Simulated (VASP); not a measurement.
# Al2O3 (R3m) in VASP: notebook

Runs on Al2O3. Level: PBEsol. Tasks: single point.

Everything below comes from runs of VASP 6.6.1. Logs are shortened: lines on timing, memory, paths and dates and some standing lists are left out, and cuts for length are marked.

### Step 1. The cell of the first run

It takes space group R3m (No. 160, trigonal). Conventional cell: a = 2.939 Å, b = 2.939 Å, c = 18.232 Å, α = 90.00°, β = 90.00°, γ = 120.00°. Al (site symmetry 3m) has 6 O at 1.95 to 1.98 Å within 2.6 Å. Al (site symmetry 3m) has 5 O at 1.70 to 2.06 Å within 2.3 Å. Within 2.3 Å of O (site symmetry 3m) lie 3 Al at 1.70 Å. Within 2.7 Å of O (site symmetry 3m) lie 4 Al at 1.98 to 2.03 Å and 6 O at 2.61 to 2.67 Å. O (site symmetry 3m) has 4 Al at 1.95 to 2.06 Å and 6 O at 2.61 to 2.65 Å within 2.7 Å.

### Step 2. Single point, PBEsol (9.09 Å³/atom, c/a of the conventional cell at fixed volume 6.2028)

INCAR reads:

```
SYSTEM = Al2O3
PREC = Accurate ; ENCUT = 600
EDIFF = 1E-6 ; ISMEAR = 0
SIGMA = 0.05 ; LREAL = .False.
LASPH = .True. ; NELM = 120
ALGO = Normal ; ISIF = 2
LWAVE = .False. ; LCHARG = .False.
GGA = PS ; NBANDS = 20
GGA_COMPAT = .False.
```

KPOINTS reads:

```
regular mesh
0
Gamma
  9 9 9
  0 0 0
```

POSCAR reads:

```
Al2O3
1.0
    1.4696893921      0.8485255662      6.0774595743
   -1.4696893921      0.8485255662      6.0774595743
    0.0000000000     -1.6970511324      6.0774595743
Al O
2 3
Direct
    0.8070662345      0.8070662345      0.8070662345
    0.3067220637      0.3067220637      0.3067220637
    0.9717869623      0.9717869623      0.9717869623
    0.4178883852      0.4178883852      0.4178883852
    0.1935353343      0.1935353343      0.1935353343
```

Potentials or basis: VASP PAW PBE potentials, release 64 (Al, O).

Run with:

```sh
> cat potpaw_PBE.64/Al/POTCAR potpaw_PBE.64/O/POTCAR > POTCAR
> mpirun -np 1 vasp_std > vasp.out
```

OUTCAR:

```text
SYSTEM = Al2O3
   PREC = Accurate
   ENCUT = 600
   EDIFF = 1E-6
   ISMEAR = 0
   LREAL = .False.
   LASPH = .True.
   NELM = 120
   ISIF = 2
   GGA = PS

 ion  position               nearest neighbor table
   1  0.807  0.807  0.807-   5 1.95   5 1.95   5 1.95   4 1.98   4 1.98   4 1.98
   2  0.307  0.307  0.307-   3 1.70   3 1.70   3 1.70   4 2.03   5 2.06
   3  0.972  0.972  0.972-   2 1.70   2 1.70   2 1.70
   4  0.418  0.418  0.418-   1 1.98   1 1.98   1 1.98   2 2.03
   5  0.194  0.194  0.194-   1 1.95   1 1.95   1 1.95   2 2.06

  LATTYP: Found a trigonal (rhomboedric) cell.
 ALAT       =     6.3099522520
 COS(alpha) =     0.8915001922

  Lattice vectors:

 A1 = (   1.4696893921,   0.8485255662,   6.0774595743)
 A2 = (  -1.4696893921,   0.8485255662,   6.0774595743)
 A3 = (   0.0000000000,  -1.6970511324,   6.0774595743)

Analysis of symmetry for initial positions (statically):
=====================================================================
 Subroutine PRICEL returns:
 Original cell was already a primitive cell.

 Routine SETGRP: Setting up the symmetry group for a
 trigonal (rhombohedral) supercell.

 Subroutine GETGRP returns: Found  6 space group operations
 (whereof  6 operations were pure point group operations)
 out of a pool of 12 trial point group operations.

The static configuration has the point symmetry C_3v.

Analysis of symmetry for dynamics (positions and initial velocities):
=====================================================================
 Subroutine PRICEL returns:
 Original cell was already a primitive cell.

 Routine SETGRP: Setting up the symmetry group for a
 trigonal (rhombohedral) supercell.

 Subroutine GETGRP returns: Found  6 space group operations
 (whereof  6 operations were pure point group operations)
 out of a pool of 12 trial point group operations.

The dynamic configuration has the point symmetry C_3v.

 Subroutine INISYM returns: Found  6 space group operations
 (whereof  6 operations are pure point group operations),
 and found     1 'primitive' translations

----------------------------------------------------------------------------------------

                                     Primitive cell

  volume of cell :      45.4741

  direct lattice vectors                    reciprocal lattice vectors
     1.469689392  0.848525566  6.077459574     0.340207940  0.196419146  0.054847478
    -1.469689392  0.848525566  6.077459574    -0.340207940  0.196419146  0.054847478
     0.000000000 -1.697051132  6.077459574     0.000000000 -0.392838291  0.054847478

  length of vectors
     6.309952252  6.309952252  6.309952252     0.396648672  0.396648672  0.396648672

  position of ions in fractional coordinates (direct lattice)
     0.807066234  0.807066234  0.807066234
     0.306722064  0.306722064  0.306722064
     0.971786962  0.971786962  0.971786962
     0.417888385  0.417888385  0.417888385
     0.193535334  0.193535334  0.193535334

  ion indices of the primitive-cell ions
   primitive index   ion index
                 1           1
                 2           2
                 3           3
                 4           4
                 5           5

----------------------------------------------------------------------------------------

 KPOINTS: regular mesh

Automatic generation of k-mesh.
 Grid dimensions read from file:
 generate k-points for:    9    9    9

 Generating k-lattice:

  Cartesian coordinates                     Fractional coordinates (reciprocal lattice)
     0.037800882  0.021824350  0.006094164     0.111111111  0.000000000  0.000000000
    -0.037800882  0.021824350  0.006094164     0.000000000  0.111111111  0.000000000
     0.000000000 -0.043648699  0.006094164     0.000000000  0.000000000  0.111111111

  Length of vectors
     0.044072075  0.044072075  0.044072075

  Shift w.r.t. Gamma in fractional coordinates (k-lattice)
     0.000000000  0.000000000  0.000000000

 Subroutine IBZKPT returns following result:
 ===========================================

 Found     85 irreducible k-points:

 Following reciprocal coordinates:
            Coordinates               Weight
  0.000000  0.000000  0.000000      1.000000
  0.111111 -0.000000  0.000000      6.000000
  0.222222 -0.000000  0.000000      6.000000
  0.333333  0.000000 -0.000000      6.000000
  0.444444 -0.000000  0.000000      6.000000
  0.111111  0.111111  0.000000      6.000000
[... 16 lines left out ...]
 -0.333333  0.333333  0.000000      6.000000
  0.444444  0.444444 -0.000000      6.000000
 [... further k-points ...]
   k-points           NKPTS =     85   k-points in BZ     NKDIM =     85   number of bands    NBANDS=     20
   number of dos      NEDOS =    301   number of ions     NIONS =      5
   total plane-waves  NPLWV = 125000
   dimension x,y,z NGX =    50 NGY =   50 NGZ =   50
   dimension x,y,z NGXF=   100 NGYF=  100 NGZF=  100
   ions per type =               2   3
   NGX,Y,Z   is equivalent  to a cutoff of  13.17, 13.17, 13.17 a.u.
   NGXF,Y,Z  is equivalent  to a cutoff of  26.35, 26.35, 26.35 a.u.
 SYSTEM =  Al2O3
   PREC   = accura    normal or accurate (medium, high low for compatibility)
   ISTART =      0    job   : 0-new  1-cont  2-samecut
   ICHARG =      2    charge: 1-file 2-atom 10-const
   ISPIN  =      1    spin polarized calculation?
   LNONCOLLINEAR =      F non collinear calculations
   LSORBIT =      F    spin-orbit coupling
   LASPH  =      T    aspherical Exc in radial PAW
   ENCUT  =  600.0 eV  44.10 Ry    6.64 a.u.  12.60 12.60 12.60*2*pi/ulx,y,z
   NELM   =    120;   NELMIN=  2; NELMDL= -5     # of ELM steps
   EDIFF  = 0.1E-05   stopping-criterion for ELM
   LREAL  =      F    real-space projection
[... 7 lines left out ...]
   TEBEG  =    0.0;   TEEND  =   0.0 temperature during run
   PSTRESS=    0.0 pullay stress
   NELECT =      24.0000    total number of electrons
   NUPDOWN=      -1.0000    fix difference up-down
   EMIN   =  10.00;   EMAX   =-10.00  energy-range for DOS
   EFERMI =   0.00;   METHOD = LEGACY
   ISMEAR =     0;   SIGMA  =   0.05  broadening in eV -4-tet -1-fermi 0-gaus
   EFERMI_NEDOS =   21; number of points for ismear=-14 and -15
   IALGO  =     38    algorithm
   IMIX   =      4    mixing-type and parameters
     AMIX     =   0.40;   BMIX     =  1.00
     AMIX_MAG =   1.60;   BMIX_MAG =  1.00
  volume/ion in A,a.u.               =       9.09        61.37
  Fermi-wavevector in a.u.,A,eV,Ry     =   1.322992  2.500093 23.814393  1.750309
  Thomas-Fermi vector in A             =   2.452633
   LORBIT       =      0    0 simple, 1 ext, 2 COOP (PROOUT), +10 PAW based schemes
   GGA     = PS    functional components
   LHFCALC =     F    Hartree Fock is set to
   AEXX    =    0.0000 exact exchange contribution
   IVDW    =     0    specifies the selected vdW correction
   LEPSILON=     F    determine dielectric tensor
   LRPA    =     F    only Hartree local field effects (RPA)
 non-spin polarized calculation
 Gauss-broadening in eV      SIGMA  =   0.05
  energy-cutoff  :      600.00
  volume of cell :       45.47
 maximum number of plane-waves:      1532
   NGX = 25   NGY = 25   NGZ = 25

 number of electron      24.0000001 magnetization

 Free energy of the ion-electron system (eV)
  ---------------------------------------------------
  ext. energy  EPLUGINS =         0.00000000
  ---------------------------------------------------
  free energy    TOTEN  =       -38.59210627 eV

  energy without entropy =      -38.59210627  energy(sigma->0) =      -38.59210627

 E-fermi :   6.2043     XC(G=0): -11.5511

 val. band max:        5.9548135933   @ k =   0.0000   0.0000   0.0000
 cond. band min:      10.2619867514   @ k =   0.0000   0.0000   0.0000
 fundamental gap:      4.3071731581
 Fermi energy:         6.2043246804

 k-point     1 :       0.0000    0.0000    0.0000
  band No.  band energies     occupation
      1     -14.1542      2.00000
      2     -12.0580      2.00000
      3     -10.6484      2.00000
      4       1.0792      2.00000
      5       1.1079      2.00000
      6       1.6050      2.00000
[... 12 lines left out ...]
     19      20.6826      0.00000
     20      20.6826      0.00000

 k-point     2 :       0.1111   -0.0000    0.0000
  band No.  band energies     occupation
      1     -14.0342      2.00000
      2     -11.9541      2.00000
      3     -10.5857      2.00000
      4       0.5885      2.00000
      5       1.1044      2.00000
      6       1.5381      2.00000
[... 12 lines left out ...]
     19      19.8908      0.00000
     20      20.9827      0.00000

 k-point     3 :       0.2222   -0.0000    0.0000
  band No.  band energies     occupation
      1     -13.7119      2.00000
      2     -11.6665      2.00000
      3     -10.4392      2.00000
      4      -0.3212      2.00000
      5       0.9905      2.00000
      6       1.3752      2.00000
[... 12 lines left out ...]
     19      20.1526      0.00000
     20      20.2214      0.00000

 k-point     4 :       0.3333    0.0000   -0.0000
  band No.  band energies     occupation
      1     -13.3071      2.00000
      2     -11.2698      2.00000
      3     -10.3213      2.00000
      4      -1.2415      2.00000
      5       0.7432      2.00000
      6       1.1998      2.00000
[... 12 lines left out ...]
     19      19.6828      0.00000
     20      20.9968      0.00000

 k-point     5 :       0.4444   -0.0000    0.0000
  band No.  band energies     occupation
      1     -13.0151      2.00000
      2     -10.9118      2.00000
      3     -10.3328      2.00000
      4      -1.8099      2.00000
      5       0.4777      2.00000
      6       0.9509      2.00000
[... 12 lines left out ...]
     19      20.0653      0.00000
     20      20.8564      0.00000
[... 353 lines left out ...]
      6       0.7121      2.00000
[... 12 lines left out ...]
     19      19.2776      0.00000
     20      20.4861      0.00000

 k-point    22 :      -0.4444    0.3333   -0.0000
  band No.  band energies     occupation
      1     -12.8978      2.00000
      2     -10.7367      2.00000
      3     -10.3485      2.00000
      4      -1.3588      2.00000
      5      -0.1296      2.00000
      6       0.6554      2.00000
[... 12 lines left out ...]
     19      19.5333      0.00000
     20      20.2345      0.00000

 k-point    23 :      -0.3333    0.3333    0.0000
  band No.  band energies     occupation
      1     -12.8241      2.00000
      2     -10.5580      2.00000
      3     -10.4223      2.00000
      4      -0.9647      2.00000
      5      -0.8010      2.00000
      6       0.8997      2.00000
[... 12 lines left out ...]
     19      19.8695      0.00000
     20      20.1772      0.00000

 k-point    24 :       0.4444    0.4444   -0.0000
  band No.  band energies     occupation
      1     -13.0103      2.00000
      2     -10.9204      2.00000
      3     -10.3343      2.00000
      4      -1.7420      2.00000
      5       0.1491      2.00000
      6       1.0675      2.00000
[... 12 lines left out ...]
     19      19.5024      0.00000
     20      20.9640      0.00000

 [... further k-points ...]
[... 5 lines left out ...]
  --------------------------------------------------------------------------------------
  -------------------------------------------------------------------------------------
  Total        3.6409164      3.6409164     -4.4506376      0.0000000      0.0000000      0.0000000
  in kB      128.2795618    128.2795618   -156.8082826      0.0000000      0.0000000      0.0000000
  external PRESSURE =      33.2502803 kB  Pullay stress =       0.0000000 kB

 VOLUME and BASIS-vectors are now :
 -----------------------------------------------------------------------------
  energy-cutoff  :      600.00
  volume of cell :       45.47
      direct lattice vectors                 reciprocal lattice vectors
     1.469689392  0.848525566  6.077459574     0.340207940  0.196419146  0.054847478
    -1.469689392  0.848525566  6.077459574    -0.340207940  0.196419146  0.054847478
     0.000000000 -1.697051132  6.077459574     0.000000000 -0.392838291  0.054847478

 POSITION                                       TOTAL-FORCE (eV/Angst)
 -----------------------------------------------------------------------------------
      0.00000      0.00000     14.71474         0.000000      0.000000     -0.228768
      0.00000      0.00000      5.59227         0.000000      0.000000      0.195059
      0.00000      0.00000     17.71799         0.000000     -0.000000     -0.006689
      0.00000      0.00000      7.61910         0.000000     -0.000000     -0.124797
      0.00000      0.00000      3.52861         0.000000      0.000000      0.165195
 -----------------------------------------------------------------------------------
    total drift:                               -0.000000      0.000000     -0.000004

  FREE ENERGIE OF THE ION-ELECTRON SYSTEM (eV)
  ---------------------------------------------------
  free  energy   TOTEN  =       -38.5921062717 eV

  energy  without entropy=      -38.5921062717  energy(sigma->0) =      -38.59210627
```

Wall time 7.9 min (1 thread of Intel Xeon 8259CL, shared host); peak memory 0.36 GiB.

What came out:

```
Free energy            : -38.5921 eV
Pressure               : 3.3 GPa
Largest force          : 0.229 eV/Å
Band gap on the k mesh : 4.31 eV
```

Forces on the atoms (eV/Å):
```
Al   0.000  0.000 -0.229
Al   0.000  0.000  0.195
O    0.000  0.000 -0.007
O    0.000  0.000 -0.125
O    0.000  0.000  0.165
```

Stress tensor (GPa, compression positive):
```
 12.83   0.00   0.00
  0.00  12.83   0.00
  0.00   0.00 -15.68
```

Caveat: the cell differs from its parent crystal (c/a of the conventional cell at fixed volume 6.2028); the stress differs along the axes, from -16 to 13 GPa; the PAW data sets were made with another functional, which shifts forces and pressure a little. A k mesh can miss the band edges.

### Step 3. Single point, PBEsol

INCAR reads:

```
  PREC = Accurate
  ENCUT = 600
  EDIFF = 1E-6
  ISMEAR = 0
  SIGMA = 0.05
  LREAL = F
  LASPH = T
  NELM = 120
  ALGO = Normal
  ISIF = 2
  LWAVE = F
  LCHARG = T
  GGA = PS
  LELF = T
  LVHAR = T
  NBANDS = 20
  GGA_COMPAT = F
```

KPOINTS reads:

```
regular mesh
0
Gamma
  9 9 9
```

POSCAR reads:

```
Al2O3
1.0
    1.4882922619      0.8592659380      5.9264790066
   -1.4882922619      0.8592659380      5.9264790066
    0.0000000000     -1.7185318762      5.9264790065
Al O
2 3
Direct
    0.7949996492      0.7949996492      0.7949996492
    0.3067220637      0.3067220637      0.3067220637
    0.9717869623      0.9717869623      0.9717869623
    0.4178883852      0.4178883852      0.4178883852
    0.1935353343      0.1935353343      0.1935353343
```

Potentials or basis: VASP PAW PBE potentials, release 64 (Al, O).

Run with:

```sh
> cat potpaw_PBE.64/Al/POTCAR potpaw_PBE.64/O/POTCAR > POTCAR
> mpirun -np 1 vasp_std > vasp.out
```

Run time: 7.6 min. Hardware: 1 thread of Intel Xeon 8259CL, shared host; peak memory 0.36 GiB.

It converged, with:

| Item | Value |
| --- | --- |
| Free energy | -38.2512 eV |
| Pressure | 3.0 GPa |
| Largest force | 4.667 eV/Å |
| Band gap on the k mesh | 3.54 eV |

Forces in eV/Å, atoms in the order of the input:
```
Al   0.000  0.000  4.667
Al   0.000  0.000 -2.174
O    0.000  0.000  0.872
O    0.000  0.000 -1.956
O    0.000  0.000 -1.409
```

Stress tensor (GPa, compression positive):
```
 9.20  0.00  0.00
 0.00  9.20  0.00
 0.00  0.00 -9.37
```

Levels at points of the mesh, in eV from the valence-band top:
| k point | band 10 | band 11 | band 12 | band 13 | band 14 | band 15 |
| --- | --- | --- | --- | --- | --- | --- |
| (0.00, 0.00, 0.00) | -0.27 | 0.00 | 0.00 | 3.54 | 6.95 | 8.02 |

Caveat: the cell differs from its parent crystal (atoms shifted along a free coordinate, c/a of the conventional cell at fixed volume 5.9731); the stress differs along the axes, from -9 to 9 GPa; the PAW data sets were made with another functional, which shifts forces and pressure a little.

### Step 4. Single point, PBEsol

INCAR reads:

```
SYSTEM = Al2O3
PREC     = Accurate       ! precision mode
ENCUT    = 600            ! plane-wave cutoff, eV
EDIFF    = 1E-6           ! SCF threshold, eV
ISMEAR   = 0              ! smearing method
SIGMA    = 0.05           ! smearing width, eV
LREAL    = .FALSE.        ! projectors in reciprocal space
LASPH    = .TRUE.         ! aspherical terms in the spheres
NELM     = 120            ! most SCF steps
ALGO     = Normal         ! electronic algorithm
ISIF     = 2              ! what is computed and relaxed
LWAVE    = .FALSE.        ! write WAVECAR
LCHARG   = .FALSE.        ! write CHGCAR
GGA      = PS             ! functional
NBANDS   = 20             ! bands
GGA_COMPAT= .FALSE.
```

KPOINTS reads:

```
Automatic mesh
0
G
  9 9 9
  0 0 0
```

POSCAR, as its differences from that of step 3:

```diff
@@ -2,5 +2,5 @@
 1.0
-    1.4882922619      0.8592659380      5.9264790066
-   -1.4882922619      0.8592659380      5.9264790066
-    0.0000000000     -1.7185318762      5.9264790065
+    1.5503745204      0.8951091467      5.4613492854
+   -1.5503745204      0.8951091467      5.4613492854
+    0.0000000000     -1.7902182934      5.4613492854
 Al O
```

Run with:

```sh
> cat potpaw_PBE.64/Al/POTCAR potpaw_PBE.64/O/POTCAR > POTCAR
> mpirun -np 1 vasp_std > vasp.out
```

It took 4.5 min on 1 thread of Intel Xeon 8259CL, shared host; peak memory 0.34 GiB.

It converged, with:

* Free energy: -38.1590 eV
* Pressure: 0.4 GPa
* Largest force: 3.865 eV/Å
* Band gap on the k mesh: 3.35 eV

Forces on the atoms (eV/Å):
```
Al   0.000  0.000  3.865
Al   0.000  0.000 -2.279
O    0.000  0.000  0.853
O    0.000  0.000 -0.645
O    0.000  0.000 -1.793
```

Stress tensor (GPa, compression positive):
```
-8.20  0.00  0.00
 0.00 -8.20  0.00
 0.00  0.00 17.51
```

Levels at points of the mesh, in eV from the valence-band top:
| k point | band 9 | band 10 | band 11 | band 12 | band 13 | band 14 | band 15 | band 16 |
| --- | --- | --- | --- | --- | --- | --- | --- | --- |
| (0.00, 0.00, 0.00) | -3.11 | -0.68 | -0.68 | 0.00 | 3.35 | 7.27 | 7.72 | 11.74 |

Caveat: the cell differs from its parent crystal (atoms shifted along a free coordinate, c/a of the conventional cell at fixed volume 5.2839); the stress differs along the axes, from -8 to 18 GPa; the PAW data sets were made with another functional, which shifts forces and pressure a little.

### Step 5. Summary

```csv
cell,gap on the mesh (eV),pressure (GPa),largest force (eV/Å)
"a = 6.310 Å, angles 26.9°, 5 atoms, atomic positions A",4.31,3.3,0.23
"a = 6.171 Å, angles 27.9°, 5 atoms, atomic positions B",3.54,3.0,4.67
"a = 5.747 Å, angles 31.3°, 5 atoms, atomic positions B",3.35,0.4,3.86
```

Alike in all rows: task single point; level PBEsol; potentials or basis VASP PAW PBE potentials, release 64 (Al, O); no spin polarisation; k mesh 9 × 9 × 9; cutoff (eV) 600; smearing gaussian 0.05 eV.

Caveats: the PAW data sets were made with another functional, which shifts forces and pressure a little; the stress differs along the axes, from -16 to 13 GPa (at least some runs); the stress differs along the axes, from -9 to 9 GPa (at least some runs); the stress differs along the axes, from -8 to 18 GPa (at least some runs).

Total energies depend on the potentials used, so only differences within one code and one set of settings carry meaning.
